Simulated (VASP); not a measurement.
# Co14NiW5 in VASP: a series of runs

The runs below take Co14NiW5 through single point, with PBE.

All numbers are computed with VASP 6.6.1; they aren't measurements. Logs are shortened: lines on timing, memory, paths and dates and some standing lists are left out, and cuts for length are marked.

### Step 1. The cell of the first run

The cell holds a disordered packing, 20 atoms: a = 6.412 Å, b = 6.156 Å, c = 6.644 Å, α = 89.00°, β = 94.63°, γ = 91.19°.

### Step 2. Single point, PBE

File INCAR:

```
ALGO = Normal
EDIFF = 1E-6
ENCUT = 520
GGA = PE
ISIF = 2
ISMEAR = -1
ISYM = 0
LASPH = True
LCHARG = False
LREAL = Auto
LWAVE = False
NBANDS = 119
NELM = 80
PREC = Accurate
SIGMA = 0.2025
```

File KPOINTS:

```
Automatic mesh
0
Gamma
  1 1 1
  0.25 0.25 0.25
```

File POSCAR:

```
Co14NiW5
1.0
    6.4067140000     -0.0639040000     -0.2633820000
   -0.0639040000      6.1558140000      0.0545630000
   -0.2633820000      0.0545630000      6.6380590000
Co W Ni
14 5 1
Direct
    0.8295136345      0.9692682599      0.5225356955
    0.5050027315      0.2239319298      0.6283266285
    0.2531549410      0.4774647926      0.7907768737
    0.3111153719      0.3652850986      0.1887981318
    0.4504768613      0.5888603192      0.5647723997
    0.4747799690      0.0834953028      0.1724939088
    0.2486715552      0.7877023102      0.1196634755
   -0.1179949765      0.2333716131      0.8002200330
    0.9416043043      0.4601074218      0.0589515374
    0.5893024824      0.4477766947     -0.0363664097
    0.3557185562     -0.0723570779      0.4399236108
    0.6684586906      0.7611222002      0.2107011818
    0.8119252214      0.5944607492      0.6614091449
    0.2548963742      0.1526038167      0.8842106698
    0.0807581853      0.6193494712      0.4280121173
    0.0881553747      0.8475787739      0.7809174486
    0.6007481724      0.9092846958      0.8422511692
    0.8958499636      1.0594721920      0.1325375044
    0.7117808673      0.3817501065      0.3485511107
    0.1255326878      0.2335641932      0.5424795241
```

Potentials or basis: VASP PAW PBE potentials, release 64 (Co, W_sv, Ni).

Launch:

```bash
$ cat potpaw_PBE.64/Co/POTCAR potpaw_PBE.64/W_sv/POTCAR potpaw_PBE.64/Ni/POTCAR > POTCAR
$ mpirun -np 1 vasp_std > vasp.out
```

OUTCAR:

```text
EDIFF = 1E-6
   ENCUT = 520
   GGA = PE
   ISIF = 2
   ISMEAR = -1
   ISYM = 0
   LASPH = True
   LREAL = Auto
   NELM = 80
   PREC = Accurate

 ion  position               nearest neighbor table
   1  0.830  0.969  0.523-  16 2.41  20 2.47  13 2.47   8 2.48  12 2.59  17 2.69  18 2.71   2 2.77
                            15 2.83  19 2.86  11 3.05
   2  0.505  0.224  0.628-   5 2.31  11 2.37  17 2.44  20 2.46  14 2.46  19 2.54   3 2.58   8 2.59
                            10 2.65   1 2.77  13 2.98
   3  0.253  0.477  0.791-  14 2.08   5 2.14  20 2.34  10 2.37  16 2.53   2 2.58  15 2.71   4 2.72
                             9 2.78   8 2.79   7 2.93  13 2.99
   4  0.311  0.365  0.189-   6 2.05  14 2.43  10 2.46   9 2.53   7 2.67  19 2.70   3 2.72  15 2.78
                            20 2.82   5 2.94  18 3.23
   5  0.450  0.589  0.565-   3 2.14  11 2.31   2 2.31  13 2.35  15 2.48  19 2.65  17 2.82  10 2.85
                             4 2.94  20 2.99  12 3.00  16 3.28
   6  0.475  0.083  0.172-   4 2.05  11 2.19   7 2.32  14 2.32  12 2.36  19 2.59  17 2.65  10 2.74
                            18 2.74
   7  0.249  0.788  0.120-   6 2.32  11 2.35  16 2.42  15 2.58   4 2.67  14 2.72  12 2.72   9 2.80
                            18 2.85   3 2.93  17 3.10
   8  0.882  0.233  0.800-   9 2.24  20 2.41  13 2.43  18 2.43  14 2.47   1 2.48   2 2.59  10 2.63
                            17 2.69  16 2.75   3 2.79  19 3.23
   9  0.942  0.460  0.059-   8 2.24  10 2.30  18 2.52   4 2.53  19 2.55  15 2.73   3 2.78   7 2.80
                            13 2.82  12 2.83  14 3.09  16 3.17
  10  0.589  0.448  0.964-   9 2.30   3 2.37   4 2.46  12 2.57   8 2.63  19 2.64   2 2.65  13 2.69
                             6 2.74  14 2.81   5 2.85  17 2.94  18 3.25
  11  0.356  0.928  0.440-   6 2.19   5 2.31   7 2.35   2 2.37  20 2.55  15 2.56  12 2.83  16 2.98
                            17 2.99   1 3.05
  12  0.668  0.761  0.211-   6 2.36  18 2.40  19 2.51  10 2.57   1 2.59  17 2.60   7 2.72   9 2.83
                            11 2.83   5 3.00  15 3.04
  13  0.812  0.594  0.661-   5 2.35  15 2.41   8 2.43  16 2.43   1 2.47  19 2.51  10 2.69  17 2.74
                             9 2.82   2 2.98   3 2.99
  14  0.255  0.153  0.884-   3 2.08  16 2.23   6 2.32  20 2.40   4 2.43   2 2.46   8 2.47   7 2.72
                            17 2.74  10 2.81  18 2.98   9 3.09
  15  0.081  0.619  0.428-  13 2.41   5 2.48  20 2.50  11 2.56   7 2.58   3 2.71   9 2.73  16 2.75
                            19 2.77   4 2.78   1 2.83  12 3.04  18 3.49
  16  0.088  0.848  0.781-  14 2.23   1 2.41   7 2.42  13 2.43   3 2.53  15 2.75   8 2.75  20 2.85
                            11 2.98  18 3.05   9 3.17  17 3.22   5 3.28  17 3.29
  17  0.601  0.909  0.842-   2 2.44  12 2.60   6 2.65   8 2.69   1 2.69  13 2.74  14 2.74  18 2.75
                             5 2.82  10 2.94  11 2.99   7 3.10  16 3.22  16 3.29
  18  0.896  0.059  0.133-  12 2.40   8 2.43   9 2.52   1 2.71   6 2.74  17 2.75  19 2.80   7 2.85
                            14 2.98  16 3.05  20 3.18   4 3.23  10 3.25  15 3.49
  19  0.712  0.382  0.349-  12 2.51  13 2.51   2 2.54   9 2.55   6 2.59  10 2.64   5 2.65   4 2.70
                            15 2.77  18 2.80   1 2.86  20 3.01   8 3.23
  20  0.126  0.234  0.542-   3 2.34  14 2.40   8 2.41   2 2.46   1 2.47  15 2.50  11 2.55   4 2.82
                            16 2.85   5 2.99  19 3.01  18 3.18

IMPORTANT INFORMATION: All symmetrisations will be switched off!
NOSYMM: (Re-)initialisation of all symmetry stuff for point group C_1.

----------------------------------------------------------------------------------------

                                     Primitive cell

  volume of cell :     261.3240

  direct lattice vectors                    reciprocal lattice vectors
     6.406714000 -0.063904000 -0.263382000     0.156356410  0.001568274  0.006190950
    -0.063904000  6.155814000  0.054563000     0.001568274  0.162475619 -0.001273279
    -0.263382000  0.054563000  6.638059000     0.006190950 -0.001273279  0.150902554

  length of vectors
     6.412444002  6.156387483  6.643506189     0.156486787  0.162488177  0.151034864

  position of ions in fractional coordinates (direct lattice)
     0.829513635  0.969268260  0.522535695
     0.505002731  0.223931930  0.628326628
     0.253154941  0.477464793  0.790776874
     0.311115372  0.365285099  0.188798132
     0.450476861  0.588860319  0.564772400
     0.474779969  0.083495303  0.172493909
[... 12 lines left out ...]
     0.711780867  0.381750107  0.348551111
     0.125532688  0.233564193  0.542479524

  ion indices of the primitive-cell ions
   primitive index   ion index
                 1           1
                 2           2
                 3           3
                 4           4
                 5           5
                 6           6
[... 12 lines left out ...]
                19          19
                20          20

----------------------------------------------------------------------------------------

 KPOINTS: Automatic mesh

Automatic generation of k-mesh.
 Grid dimensions read from file:
 generate k-points for:    1    1    1

 Generating k-lattice:

  Cartesian coordinates                     Fractional coordinates (reciprocal lattice)
     0.156356410  0.001568274  0.006190950     1.000000000 -0.000000000 -0.000000000
     0.001568274  0.162475619 -0.001273279    -0.000000000  1.000000000  0.000000000
     0.006190950 -0.001273279  0.150902554    -0.000000000  0.000000000  1.000000000

  Length of vectors
     0.156486787  0.162488177  0.151034864

  Shift w.r.t. Gamma in fractional coordinates (k-lattice)
     0.250000000  0.250000000  0.250000000

 Subroutine IBZKPT returns following result:
 ===========================================

 Found      1 irreducible k-points:

 Following reciprocal coordinates:
            Coordinates               Weight
  0.250000  0.250000  0.250000      2.000000
   k-points           NKPTS =      1   k-points in BZ     NKDIM =      1   number of bands    NBANDS=    119
   number of dos      NEDOS =    301   number of ions     NIONS =     20
   total plane-waves  NPLWV = 115200
   dimension x,y,z NGX =    48 NGY =   48 NGZ =   50
   dimension x,y,z NGXF=    96 NGYF=   96 NGZF=  100
   ions per type =              14   5   1
   NGX,Y,Z   is equivalent  to a cutoff of  12.44, 12.96, 12.51 a.u.
   NGXF,Y,Z  is equivalent  to a cutoff of  24.89, 25.92, 25.02 a.u.
 SYSTEM =  unknown system
   PREC   = accura    normal or accurate (medium, high low for compatibility)
   ISTART =      0    job   : 0-new  1-cont  2-samecut
   ICHARG =      2    charge: 1-file 2-atom 10-const
   ISPIN  =      1    spin polarized calculation?
   LNONCOLLINEAR =      F non collinear calculations
   LSORBIT =      F    spin-orbit coupling
   LASPH  =      T    aspherical Exc in radial PAW
   ENCUT  =  520.0 eV  38.22 Ry    6.18 a.u.  11.92 11.45 12.35*2*pi/ulx,y,z
   NELM   =     80;   NELMIN=  2; NELMDL= -5     # of ELM steps
   EDIFF  = 0.1E-05   stopping-criterion for ELM
   LREAL  =      T    real-space projection
   EDIFFG = 0.1E-04   stopping-criterion for IOM
   NSW    =      0    number of steps for IOM
   IBRION =     -1    ionic relax: 0-MD 1-quasi-New 2-CG
   NFREE  =      0    steps in history (QN), initial steepest desc. (CG)
   ISIF   =      2    stress and relaxation
   ISYM   =      0    0-nonsym 1-usesym 2-fastsym
   POTIM  = 0.5000    time-step for ionic-motion
   TEBEG  =    0.0;   TEEND  =   0.0 temperature during run
   PSTRESS=    0.0 pullay stress
   NELECT =     206.0000    total number of electrons
   NUPDOWN=      -1.0000    fix difference up-down
   EMIN   =  10.00;   EMAX   =-10.00  energy-range for DOS
   EFERMI =   0.00;   METHOD = LEGACY
   ISMEAR =    -1;   SIGMA  =   0.20  broadening in eV -4-tet -1-fermi 0-gaus
   EFERMI_NEDOS =   21; number of points for ismear=-14 and -15
   IALGO  =     38    algorithm
   IMIX   =      4    mixing-type and parameters
     AMIX     =   0.40;   BMIX     =  1.00
     AMIX_MAG =   1.60;   BMIX_MAG =  1.00
  volume/ion in A,a.u.               =      13.07        88.18
  Fermi-wavevector in a.u.,A,eV,Ry     =   1.512298  2.857830 31.117155  2.287046
  Thomas-Fermi vector in A             =   2.622241
   LORBIT       =      0    0 simple, 1 ext, 2 COOP (PROOUT), +10 PAW based schemes
   GGA     = PE    functional components
   LHFCALC =     F    Hartree Fock is set to
   AEXX    =    0.0000 exact exchange contribution
   IVDW    =     0    specifies the selected vdW correction
   LEPSILON=     F    determine dielectric tensor
   LRPA    =     F    only Hartree local field effects (RPA)
 non-spin polarized calculation
  energy-cutoff  :      520.00
  volume of cell :      261.32
 maximum number of plane-waves:      7033
 NGX is ok and might be reduce to    48
   NGX = 23   NGY = 23   NGZ = 25

 number of electron     205.9999994 magnetization

 Free energy of the ion-electron system (eV)
  ---------------------------------------------------
  ext. energy  EPLUGINS =         0.00000000
  ---------------------------------------------------
  free energy    TOTEN  =      -161.19028045 eV

  energy without entropy =     -156.63356644  energy(sigma->0) =     -158.91192345

 E-fermi :   9.4655     XC(G=0): -12.9666

 val. band max:        9.4417120718   @ k =   0.2500   0.2500   0.2500
 cond. band min:       9.5059992077   @ k =   0.2500   0.2500   0.2500
 fundamental gap:      0.0642871359
 Fermi energy:         9.4654856915

 k-point     1 :       0.2500    0.2500    0.2500
  band No.  band energies     occupation
      1     -64.8713      2.00000
      2     -64.8291      2.00000
      3     -64.7291      2.00000
      4     -64.5911      2.00000
      5     -64.5586      2.00000
      6     -29.2108      2.00000
[... 107 lines left out ...]
    114      10.1623      0.06209
    115      10.2639      0.03806
 [bands above 115 left out]

------------------------ aborting loop because EDIFF is reached ----------------------------------------

  FORCE on cell =-STRESS in cart. coord.  units (eV):
  Direction    XX          YY          ZZ          XY          YZ          ZX
  --------------------------------------------------------------------------------------
  -------------------------------------------------------------------------------------
  Total      -14.0396603     -1.9996966    -11.7734081      5.2294753      0.6929517      3.2119885
  in kB      -86.0771580    -12.2601397    -72.1827659     32.0619132      4.2484868     19.6927015
  external PRESSURE =     -56.8400212 kB  Pullay stress =       0.0000000 kB

 VOLUME and BASIS-vectors are now :
 -----------------------------------------------------------------------------
  energy-cutoff  :      520.00
  volume of cell :      261.32
      direct lattice vectors                 reciprocal lattice vectors
     6.406714000 -0.063904000 -0.263382000     0.156356410  0.001568274  0.006190950
    -0.063904000  6.155814000  0.054563000     0.001568274  0.162475619 -0.001273279
    -0.263382000  0.054563000  6.638059000     0.006190950 -0.001273279  0.150902554

 POSITION                                       TOTAL-FORCE (eV/Angst)
 -----------------------------------------------------------------------------------
      5.11489      5.94214      3.30303        -1.224866     -0.032586     -0.998374
      3.05561      1.38049      4.05008         0.501300     -0.491315     -0.006746
      1.38310      2.96615      5.20860        -1.332496      2.378199      1.120729
      1.92016      2.23905      1.19124        -1.445754      2.583656      1.010746
      2.69969      3.62694      3.66247         1.274529      1.057971     -1.213430
      2.99101      0.49305      1.02453         2.592208     -0.499310     -0.509066
[... 12 lines left out ...]
      4.44398      2.32351      2.14706        -0.015494     -1.068667     -0.138566
      0.64645      1.45935      3.58069        -0.263968     -0.691381     -1.479313
 -----------------------------------------------------------------------------------
    total drift:                                0.000497     -0.003970     -0.001330

  FREE ENERGIE OF THE ION-ELECTRON SYSTEM (eV)
  ---------------------------------------------------
  free  energy   TOTEN  =      -161.1902804522 eV

  energy  without entropy=     -156.6335664405  energy(sigma->0) =     -158.91192345
```

Wall time 3.2 min (1 thread of Intel Xeon Platinum 8488C (Sapphire Rapids), shared host); peak memory 0.35 GiB.

What came out:

| Quantity | Value |
| --- | --- |
| Free energy | -161.1903 eV |
| Pressure | -5.7 GPa |
| Largest force | 3.128 eV/Å |

Forces in eV/Å, atoms in the order of the input:
```
Co  -1.225 -0.033 -0.998
Co   0.501 -0.491 -0.007
Co  -1.332  2.378  1.121
Co  -1.446  2.584  1.011
Co   1.275  1.058 -1.213
Co   2.592 -0.499 -0.509
Co   0.025 -1.095 -0.475
Co  -0.984 -0.811 -1.208
Co   1.381  1.966  0.867
Co  -0.186 -0.247 -0.177
Co  -0.505  0.066  1.181
Co  -0.275 -1.103  0.446
Co  -0.700 -0.359  1.501
Co   0.975 -1.102  1.666
W   -0.345  0.965 -2.220
W   -0.971 -0.455  0.233
W   -0.104 -0.622 -0.078
W    1.602 -0.440  0.477
W   -0.015 -1.069 -0.139
Ni  -0.264 -0.691 -1.479
```

Levels at points of the mesh, in eV from the Fermi level:
| k point | band 100 | band 101 | band 102 | band 103 | band 104 | band 105 | band 106 | band 107 | band 108 | band 109 |
| --- | --- | --- | --- | --- | --- | --- | --- | --- | --- | --- |
| (0.25, 0.25, 0.25) | -0.25 | -0.16 | -0.08 | -0.06 | -0.02 | 0.04 | 0.16 | 0.19 | 0.24 | 0.30 |

Caveat: the k points lie up to 1.02 Å⁻¹ apart, too coarse for converged energies, forces and pressures; the atoms stand as in a frame of molecular dynamics; spin-orbit coupling is left out, which moves the levels of the heavy elements; the run has no spin polarisation. Spin polarisation is off, so any magnetic state and its effect on volume and gap are missing.

### Step 3. Single point, PBE

File INCAR:

```
ALGO = Normal
EDIFF = 1E-6
ENCUT = 520
GGA = PE
ISIF = 2
ISMEAR = -1
ISYM = 0
LASPH = T
LCHARG = T
LELF = T
LREAL = Auto
LVHAR = T
LWAVE = F
NBANDS = 119
NELM = 100
PREC = Accurate
SIGMA = 0.112
```

KPOINTS is that of step 2.

File POSCAR:

```
Co14NiW5
1.0
    6.4067140000     -0.0639040000     -0.2633820000
   -0.0639040000      6.1558140000      0.0545630000
   -0.2633820000      0.0545630000      6.6380590000
Co W Ni
14 5 1
Direct
    0.7987406377      0.9262766068      0.4894565529
    0.4753239746      0.2433653983      0.6028989849
    0.2271714094      0.5115803184      0.8452408307
    0.2954829144      0.3985603374      0.2050516926
    0.4347136221      0.5945252262      0.5040637125
    0.5441661580      0.0903028218      0.1873067682
    0.2672635042      0.8195283704      0.1383719955
    0.8676529859      0.1934530998      0.7808624174
    0.9548102459      0.5308734675      0.1080378742
    0.6119377479      0.3640621718      0.9590978423
    0.2884123224      0.9542720439      0.4833035785
    0.6634145417      0.6876845129      0.2330130417
    0.7770945682      0.5660233770      0.7223177420
    0.2780031354      0.1298385157      0.9237168038
    0.0438487464      0.6240143228      0.4329125241
    0.0831364336      0.8544274967      0.7656104763
    0.6066711845      0.9086359202      0.8246246935
    0.9215357357      0.0029133309      0.1300496071
    0.6941531435      0.3556187298      0.3801368470
    0.0752308633      0.2366308555      0.5104561689
```

Potentials or basis: VASP PAW PBE potentials, release 64 (Co, W_sv, Ni).

Launch:

```bash
$ cat potpaw_PBE.64/Co/POTCAR potpaw_PBE.64/W_sv/POTCAR potpaw_PBE.64/Ni/POTCAR > POTCAR
$ mpirun -np 1 vasp_std > vasp.out
```

It took 3.3 min on 1 thread of Intel Xeon Platinum 8488C (Sapphire Rapids), shared host; peak memory 0.35 GiB.

The run converged. Its results:

- Free energy: -160.5128 eV
- Pressure: -6.8 GPa
- Largest force: 2.781 eV/Å

Forces on the atoms (eV/Å):
```
Co  -0.710  0.286  0.521
Co  -1.239 -0.913  1.907
Co   0.392 -0.426 -0.384
Co   0.687 -0.300  0.257
Co   0.043  1.810  0.946
Co  -0.680 -2.692 -0.169
Co  -0.212 -1.658  0.187
Co  -0.281  0.458  0.757
Co   0.215 -0.346 -2.635
Co  -0.920  0.146  0.655
Co   0.975 -0.366 -0.239
Co  -1.073  1.955 -1.593
Co   0.410  0.943 -0.929
Co   0.249  1.353 -0.494
W    0.652  0.465 -0.151
W   -0.357 -0.722  0.721
W   -1.070 -0.251  0.883
W    0.338  0.561  0.301
W    2.559 -0.550 -0.348
Ni   0.023  0.247 -0.193
```

Stress tensor (GPa, compression positive):
```
-11.40   0.45  -1.33
  0.45  -1.10   2.04
 -1.33   2.04  -7.86
```

Levels at points of the mesh, in eV from the Fermi level:
| k point | band 100 | band 101 | band 102 | band 103 | band 104 | band 105 | band 106 | band 107 |
| --- | --- | --- | --- | --- | --- | --- | --- | --- |
| (0.25, 0.25, 0.25) | -0.21 | -0.13 | -0.07 | -0.04 | 0.00 | 0.09 | 0.11 | 0.19 |

Caveat: the k points lie up to 1.02 Å⁻¹ apart, too coarse for converged energies, forces and pressures; the atoms stand as in a frame of molecular dynamics; spin-orbit coupling is left out, which moves the levels of the heavy elements; the run has no spin polarisation.
